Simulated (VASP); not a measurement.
# SrTiO3 (Pm-3m) in VASP: single point with HSE06

Aim: the single point of SrTiO3 with HSE06.

Program: VASP 6.6.1. These are calculated values, not measurements. Logs are shortened: lines on timing, memory, paths and dates and some standing lists are left out, and cuts for length are marked.

## 1. The cell of the first run

The structure is cubic, space group Pm-3m (No. 221). Conventional cell: a = 3.907 Å, b = 3.907 Å, c = 3.907 Å, α = 90.00°, β = 90.00°, γ = 90.00°. Sr (site symmetry m-3m) has 12 O at 2.76 Å and 8 Ti at 3.38 Å within 3.6 Å. Within 2.6 Å of Ti (site symmetry m-3m) lie 6 O at 1.95 Å. O (site symmetry 4/mmm) has 2 Ti at 1.95 Å within 2.6 Å.

## 2. Single point, HSE06

Contents of POSCAR:

```
SrTiO3
1.0
    3.9068515030      0.0000000000      0.0000000000
    0.0000000000      3.9068515030      0.0000000000
    0.0000000000      0.0000000000      3.9068515030
Sr Ti O
1 1 3
Direct
    0.0000000000      0.0000000000      0.0000000000
    0.5000000000      0.5000000000      0.5000000000
    0.5000000000      0.0000000000      0.5000000000
    0.5000000000      0.5000000000      0.0000000000
    0.0000000000      0.5000000000      0.5000000000
```

Contents of INCAR.step1:

```
PREC = Accurate ; ENCUT = 520
EDIFF = 1E-5 ; ISMEAR = 0
SIGMA = 0.01 ; LREAL = False
LASPH = True ; NELM = 80
ALGO = Normal ; ISIF = 2
LWAVE = True ; LCHARG = False
NBANDS = 28 ; GGA = PE
```

Contents of INCAR.step2:

```
PREC = Accurate ; ENCUT = 520
EDIFF = 1E-7 ; ISMEAR = 0
SIGMA = 0.01 ; LREAL = False
LASPH = True ; NELM = 80
ALGO = Normal ; ISIF = 2
LWAVE = False ; LCHARG = False
GGA = PE ; LHFCALC = True
HFSCREEN = 0.2079 ; PRECFOCK = Fast
NBANDS = 28 ; ISTART = 1
```

Contents of KPOINTS:

```
regular mesh
0
Gamma
  4 4 4
```

Potentials or basis: VASP PAW PBE potentials, release 64 (Sr_sv, Ti_sv, O).

Run with:

```sh
> cat potpaw_PBE.64/Sr_sv/POTCAR potpaw_PBE.64/Ti_sv/POTCAR potpaw_PBE.64/O/POTCAR > POTCAR
> cp INCAR.step1 INCAR
> mpirun -np 1 vasp_std > vasp.out
> cp INCAR.step2 INCAR
> mpirun -np 1 vasp_std > vasp.out
```

OUTCAR:

```text
PREC = Accurate
   ENCUT = 520
   EDIFF = 1E-7
   ISMEAR = 0
   LREAL = False
   LASPH = True
   NELM = 80
   ISIF = 2
   GGA = PE
   LHFCALC = True
   HFSCREEN = 0.2079
   PRECFOCK = Fast
   ISTART = 1

 ion  position               nearest neighbor table
   1  0.000  0.000  0.000-   3 2.76   4 2.76   5 2.76   3 2.76   5 2.76   4 2.76   5 2.76   5 2.76
                             3 2.76   4 2.76   3 2.76   4 2.76   2 3.38   2 3.38   2 3.38   2 3.38
   2  0.500  0.500  0.500-   3 1.95   4 1.95   5 1.95   4 1.95   3 1.95   5 1.95   1 3.38   1 3.38
                             1 3.38   1 3.38   1 3.38   1 3.38   1 3.38   1 3.38
   3  0.500  0.000  0.500-   2 1.95   2 1.95   1 2.76   1 2.76   1 2.76   1 2.76
   4  0.500  0.500  0.000-   2 1.95   2 1.95   1 2.76   1 2.76   1 2.76   1 2.76
   5  0.000  0.500  0.500-   2 1.95   2 1.95   1 2.76   1 2.76   1 2.76   1 2.76

  LATTYP: Found a simple cubic cell.
 ALAT       =     3.9068515030

  Lattice vectors:

 A1 = (   3.9068515030,   0.0000000000,   0.0000000000)
 A2 = (   0.0000000000,   3.9068515030,   0.0000000000)
 A3 = (   0.0000000000,   0.0000000000,   3.9068515030)

Analysis of symmetry for initial positions (statically):
=====================================================================
 Subroutine PRICEL returns:
 Original cell was already a primitive cell.

 Routine SETGRP: Setting up the symmetry group for a
 simple cubic supercell.

 Subroutine GETGRP returns: Found 48 space group operations
 (whereof 48 operations were pure point group operations)
 out of a pool of 48 trial point group operations.

The static configuration has the point symmetry O_h .

Analysis of symmetry for dynamics (positions and initial velocities):
=====================================================================
 Subroutine PRICEL returns:
 Original cell was already a primitive cell.

 Routine SETGRP: Setting up the symmetry group for a
 simple cubic supercell.

 Subroutine GETGRP returns: Found 48 space group operations
 (whereof 48 operations were pure point group operations)
 out of a pool of 48 trial point group operations.

The dynamic configuration has the point symmetry O_h .

 Subroutine INISYM returns: Found 48 space group operations
 (whereof 48 operations are pure point group operations),
 and found     1 'primitive' translations

----------------------------------------------------------------------------------------

                                     Primitive cell

  volume of cell :      59.6322

  direct lattice vectors                    reciprocal lattice vectors
     3.906851503  0.000000000  0.000000000     0.255960586  0.000000000  0.000000000
     0.000000000  3.906851503  0.000000000     0.000000000  0.255960586  0.000000000
     0.000000000  0.000000000  3.906851503     0.000000000  0.000000000  0.255960586

  length of vectors
     3.906851503  3.906851503  3.906851503     0.255960586  0.255960586  0.255960586

  position of ions in fractional coordinates (direct lattice)
     0.000000000  0.000000000  0.000000000
     0.500000000  0.500000000  0.500000000
     0.500000000  0.000000000  0.500000000
     0.500000000  0.500000000  0.000000000
     0.000000000  0.500000000  0.500000000

  ion indices of the primitive-cell ions
   primitive index   ion index
                 1           1
                 2           2
                 3           3
                 4           4
                 5           5

----------------------------------------------------------------------------------------

 KPOINTS: regular mesh

Automatic generation of k-mesh.
 Grid dimensions read from file:
 generate k-points for:    4    4    4

 Generating k-lattice:

  Cartesian coordinates                     Fractional coordinates (reciprocal lattice)
     0.063990146  0.000000000  0.000000000     0.250000000  0.000000000  0.000000000
     0.000000000  0.063990146  0.000000000     0.000000000  0.250000000  0.000000000
     0.000000000  0.000000000  0.063990146     0.000000000  0.000000000  0.250000000

  Length of vectors
     0.063990146  0.063990146  0.063990146

  Shift w.r.t. Gamma in fractional coordinates (k-lattice)
     0.000000000  0.000000000  0.000000000

 Subroutine IBZKPT returns following result:
 ===========================================

 Found     10 irreducible k-points:

 Following reciprocal coordinates:
            Coordinates               Weight
  0.000000  0.000000  0.000000      1.000000
  0.250000  0.000000  0.000000      6.000000
  0.500000  0.000000  0.000000      3.000000
  0.250000  0.250000  0.000000     12.000000
  0.500000  0.250000  0.000000     12.000000
  0.500000  0.500000  0.000000      3.000000
  0.250000  0.250000  0.250000      8.000000
  0.500000  0.250000  0.250000     12.000000
  0.500000  0.500000  0.250000      6.000000
  0.500000  0.500000  0.500000      1.000000
   k-points           NKPTS =     10   k-points in BZ     NKDIM =     64   number of bands    NBANDS=     28
   number of dos      NEDOS =    301   number of ions     NIONS =      5
   total plane-waves  NPLWV =  27000
   dimension x,y,z NGX =    30 NGY =   30 NGZ =   30
   dimension x,y,z NGXF=    60 NGYF=   60 NGZF=   60
   ions per type =               1   1   3
   NGX,Y,Z   is equivalent  to a cutoff of  12.77, 12.77, 12.77 a.u.
   NGXF,Y,Z  is equivalent  to a cutoff of  25.53, 25.53, 25.53 a.u.
 SYSTEM =  unknown system
   PREC   = accura    normal or accurate (medium, high low for compatibility)
   ISTART =      1    job   : 0-new  1-cont  2-samecut
   ICHARG =      0    charge: 1-file 2-atom 10-const
   ISPIN  =      1    spin polarized calculation?
   LNONCOLLINEAR =      F non collinear calculations
   LSORBIT =      F    spin-orbit coupling
   LASPH  =      T    aspherical Exc in radial PAW
   ENCUT  =  520.0 eV  38.22 Ry    6.18 a.u.   7.26  7.26  7.26*2*pi/ulx,y,z
   NELM   =     80;   NELMIN=  2; NELMDL=  0     # of ELM steps
   EDIFF  = 0.1E-06   stopping-criterion for ELM
   LREAL  =      F    real-space projection
   EDIFFG = 0.1E-05   stopping-criterion for IOM
   NSW    =      0    number of steps for IOM
   IBRION =     -1    ionic relax: 0-MD 1-quasi-New 2-CG
   NFREE  =      0    steps in history (QN), initial steepest desc. (CG)
   ISIF   =      2    stress and relaxation
   ISYM   =      3    0-nonsym 1-usesym 2-fastsym
   POTIM  = 0.5000    time-step for ionic-motion
   TEBEG  =    0.0;   TEEND  =   0.0 temperature during run
   PSTRESS=    0.0 pullay stress
   NELECT =      40.0000    total number of electrons
   NUPDOWN=      -1.0000    fix difference up-down
   EMIN   =  10.00;   EMAX   =-10.00  energy-range for DOS
   EFERMI =   0.00;   METHOD = LEGACY
   ISMEAR =     0;   SIGMA  =   0.01  broadening in eV -4-tet -1-fermi 0-gaus
   EFERMI_NEDOS =   21; number of points for ismear=-14 and -15
   IALGO  =     38    algorithm
   IMIX   =      1    mixing-type and parameters
     AMIX     =   0.40;   BMIX     =  1.00
     AMIX_MAG =   1.60;   BMIX_MAG =  1.00
  volume/ion in A,a.u.               =      11.93        80.48
  Fermi-wavevector in a.u.,A,eV,Ry     =   1.433072  2.708113 27.942211  2.053695
  Thomas-Fermi vector in A             =   2.552630
   LORBIT       =      0    0 simple, 1 ext, 2 COOP (PROOUT), +10 PAW based schemes
   GGA     = PE    functional components
   LHFCALC =     T    Hartree Fock is set to
   PRECFOCK=fast      Normal, Fast or Accurate (Low or Medium for compatibility)
   ENCUT4O =  -1.0   cutoff for four orbital integrals eV
   NKREDX  =     1    reduce k-point grid by
   NKREDY  =     1    reduce k-point grid by
   NKREDZ  =     1    reduce k-point grid by
   AEXX    =    0.2500 exact exchange contribution
   HFSCREEN=    0.2079 screening length (either q_TF or 0.3 A-1)
   HFSCREENC=   0.2079 screening length for correlation (either q_TF or 0.3 A-1)
   ENCUTFOCK=  -1.0 apply spherical cutoff to Coloumb kernel
   IVDW    =     0    specifies the selected vdW correction
   LEPSILON=     F    determine dielectric tensor
   LRPA    =     F    only Hartree local field effects (RPA)
 non-spin polarized calculation
 Gauss-broadening in eV      SIGMA  =   0.01
  energy-cutoff  :      520.00
  volume of cell :       59.63
 maximum number of plane-waves:      1640
 NGX is ok and might be reduce to    30

 number of electron      40.0000004 magnetization

 Free energy of the ion-electron system (eV)
  ---------------------------------------------------
  ext. energy  EPLUGINS =         0.00000000
  ---------------------------------------------------
  free energy    TOTEN  =       -48.61382213 eV

  energy without entropy =      -48.61382213  energy(sigma->0) =      -48.61382213

 E-fermi :   3.2565     XC(G=0):  -9.2476

 val. band max:        3.1347868774   @ k =   0.5000   0.5000   0.5000
 cond. band min:       6.4199390828   @ k =   0.0000   0.0000   0.0000
 fundamental gap:      3.2851522054
 Fermi energy:         3.2565370520

 k-point     1 :       0.0000    0.0000    0.0000
  band No.  band energies     occupation
      1     -57.7133      2.00000
      2     -32.2944      2.00000
      3     -32.2944      2.00000
      4     -32.2944      2.00000
      5     -31.5541      2.00000
      6     -15.9803      2.00000
[... 20 lines left out ...]
     27      10.1587      0.00000
     28      10.9568      0.00000

 k-point     2 :       0.2500    0.0000    0.0000
  band No.  band energies     occupation
      1     -57.7126      2.00000
      2     -32.3394      2.00000
      3     -32.2921      2.00000
      4     -32.2921      2.00000
      5     -31.5321      2.00000
      6     -15.9910      2.00000
[... 20 lines left out ...]
     27      11.1469      0.00000
     28      12.3991      0.00000

 k-point     3 :       0.5000    0.0000    0.0000
  band No.  band energies     occupation
      1     -57.7119      2.00000
      2     -32.3829      2.00000
      3     -32.2897      2.00000
      4     -32.2897      2.00000
      5     -31.5114      2.00000
      6     -16.0955      2.00000
[... 20 lines left out ...]
     27      12.3122      0.00000
     28      12.9342      0.00000

 k-point     4 :       0.2500    0.2500    0.0000
  band No.  band energies     occupation
      1     -57.7119      2.00000
      2     -32.3370      2.00000
      3     -32.3287      2.00000
      4     -32.2897      2.00000
      5     -31.5205      2.00000
      6     -15.8208      2.00000
[... 20 lines left out ...]
     27      12.1261      0.00000
     28      12.8503      0.00000

 k-point     5 :       0.5000    0.2500    0.0000
  band No.  band energies     occupation
      1     -57.7112      2.00000
      2     -32.3729      2.00000
      3     -32.3264      2.00000
      4     -32.2873      2.00000
      5     -31.5095      2.00000
      6     -15.7612      2.00000
[... 20 lines left out ...]
     27      13.3507      0.00000
     28      13.4233      0.00000

 k-point     6 :       0.5000    0.5000    0.0000
  band No.  band energies     occupation
      1     -57.7105      2.00000
      2     -32.3628      2.00000
      3     -32.3628      2.00000
      4     -32.2850      2.00000
      5     -31.5075      2.00000
      6     -15.2888      2.00000
[... 20 lines left out ...]
     27      13.3683      0.00000
     28      14.6258      0.00000

 k-point     7 :       0.2500    0.2500    0.2500
  band No.  band energies     occupation
      1     -57.7112      2.00000
      2     -32.3327      2.00000
      3     -32.3261      2.00000
      4     -32.3261      2.00000
      5     -31.5119      2.00000
      6     -15.5800      2.00000
[... 20 lines left out ...]
     27      12.4319      0.00000
     28      12.5945      0.00000

 k-point     8 :       0.5000    0.2500    0.2500
  band No.  band energies     occupation
      1     -57.7105      2.00000
      2     -32.3665      2.00000
      3     -32.3240      2.00000
      4     -32.3236      2.00000
      5     -31.5035      2.00000
      6     -15.4217      2.00000
[... 20 lines left out ...]
     27      13.2569      0.00000
     28      13.3083      0.00000

 k-point     9 :       0.5000    0.5000    0.2500
  band No.  band energies     occupation
      1     -57.7098      2.00000
      2     -32.3601      2.00000
      3     -32.3601      2.00000
      4     -32.3213      2.00000
      5     -31.4976      2.00000
      6     -14.9287      2.00000
[... 20 lines left out ...]
     27      12.9649      0.00000
     28      13.3693      0.00000

 k-point    10 :       0.5000    0.5000    0.5000
  band No.  band energies     occupation
      1     -57.7091      2.00000
      2     -32.3574      2.00000
      3     -32.3574      2.00000
      4     -32.3574      2.00000
      5     -31.4876      2.00000
      6     -14.5346      2.00000
[... 20 lines left out ...]
     27      13.3693      0.00000
     28      13.3694      0.00000

------------------------ aborting loop because EDIFF is reached ----------------------------------------

  FORCE on cell =-STRESS in cart. coord.  units (eV):
  Direction    XX          YY          ZZ          XY          YZ          ZX
  --------------------------------------------------------------------------------------
  -------------------------------------------------------------------------------------
  Total       -0.4074755     -0.4074755     -0.4074755     -0.0000000     -0.0000000      0.0000000
  in kB      -10.9479140    -10.9479140    -10.9479140     -0.0000000     -0.0000000      0.0000000
  external PRESSURE =     -10.9479140 kB  Pullay stress =       0.0000000 kB

 VOLUME and BASIS-vectors are now :
 -----------------------------------------------------------------------------
  energy-cutoff  :      520.00
  volume of cell :       59.63
      direct lattice vectors                 reciprocal lattice vectors
     3.906851503  0.000000000  0.000000000     0.255960586  0.000000000  0.000000000
     0.000000000  3.906851503  0.000000000     0.000000000  0.255960586  0.000000000
     0.000000000  0.000000000  3.906851503     0.000000000  0.000000000  0.255960586

 POSITION                                       TOTAL-FORCE (eV/Angst)
 -----------------------------------------------------------------------------------
      0.00000      0.00000      0.00000         0.000000      0.000000      0.000000
      1.95343      1.95343      1.95343         0.000000      0.000000      0.000000
      1.95343      0.00000      1.95343         0.000000      0.000000      0.000000
      1.95343      1.95343      0.00000         0.000000      0.000000      0.000000
      0.00000      1.95343      1.95343         0.000000      0.000000      0.000000
 -----------------------------------------------------------------------------------
    total drift:                                0.000000      0.000000      0.000000

  FREE ENERGIE OF THE ION-ELECTRON SYSTEM (eV)
  ---------------------------------------------------
  free  energy   TOTEN  =       -48.6138221330 eV

  energy  without entropy=      -48.6138221330  energy(sigma->0) =      -48.61382213
```

It took 32 min on 1 thread of Intel Xeon 8259CL, shared host; peak memory 0.26 GiB.

What came out:

```
Free energy            : -48.6138 eV
Pressure               : -1.1 GPa
Band gap on the k mesh : 3.29 eV (least direct gap 3.67 eV)
```

Levels at points of the mesh, in eV from the valence-band top:
```csv
k point,band 18,band 19,band 20,band 21,band 22,band 23
"(0.00, 0.00, 0.00)",-0.38,-0.38,-0.38,3.29,3.29,3.29
"(0.50, 0.00, 0.00)",-2.08,-0.80,-0.80,3.47,5.40,5.40
"(0.50, 0.50, 0.00)",-1.70,-1.70,-0.09,5.41,5.41,5.98
"(0.50, 0.50, 0.50)",0.00,0.00,0.00,6.21,6.21,6.21
```

Caveat: the PAW data sets were made with another functional, which shifts forces and pressure a little.
